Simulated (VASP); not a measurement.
The system is LiPb.

```
Li Pb
1.0
     2.49350    1.43962    2.06267
    -2.49350    1.43962    2.06267
     0.00000   -2.87925    2.06267
Li Pb
1 1
Direct
  0.50000 0.50000 0.50000
  0.00000 0.00000 0.00000
```

| Quantity | Value |
| --- | --- |
| Program | VASP 6.6.1 |
| Task | relaxation of cell and atoms |
| Functional | LDA |
| Potentials or basis | VASP PAW LDA potentials, release 64 (Li_sv, Pb_d) |
| Cutoff | 600 eV |
| k mesh | 9 × 9 × 9 |
| Occupations | fermi-dirac, width 0.1 eV |
| Spin | no spin polarisation |

At the start: pressure -2.4 GPa; volume 22.21 Å³/atom.

Q: How do energy, volume and symmetry change on relaxing?

A: Over 11 steps the energy falls by 12.4 meV/atom and the volume is 20.70 Å³/atom (-6.8 %); space group Pm-3m (No. 221, to 0.1 Å) before and after.

The path:
```csv
step,energy change (eV),largest force (eV/Å),pressure (GPa),volume (Å³)
1,0.0000,0.0000,-2.37,44.43
2,-0.0219,0.0000,-0.87,42.35
3,-0.0245,0.0000,-0.08,41.49
4,-0.0246,0.0000,0.00,41.39
5,-0.0246,0.0000,0.00,41.33
6,-0.0245,0.0000,0.17,41.21
7,-0.0247,0.0000,0.07,41.36
8,-0.0247,0.0000,-0.18,41.54
9,-0.0247,0.0000,-0.09,41.46
10,-0.0248,0.0000,-0.06,41.44
11,-0.0248,0.0000,-0.03,41.40
```

Final structure:
```cif
data_structure
_symmetry_space_group_name_H-M 'P 1'
_symmetry_Int_Tables_number 1
_cell_length_a 3.4594
_cell_length_b 3.4594
_cell_length_c 3.4594
_cell_angle_alpha 90.034
_cell_angle_beta 90.034
_cell_angle_gamma 90.034
_cell_volume 41.40
loop_
_atom_site_label
_atom_site_type_symbol
_atom_site_fract_x
_atom_site_fract_y
_atom_site_fract_z
_atom_site_occupancy
Li1 Li 0.50000 0.50000 0.50000 1
Pb1 Pb 0.00000 0.00000 0.00000 1
```

Caveat: the cutoff is under 1.25 times the usual one of these potentials, so pressure, stress and relaxed cells hold a basis-set (Pulay) error.

Run time: the LDA cell relaxation behind this (2 atoms in its input) took 2.5 min on one MPI rank of Intel Xeon Platinum 8259CL (Skylake/Cascade Lake). The command was `mpirun -np 1 vasp_std > vasp.out`. The host was shared with other jobs, which can slow a run.
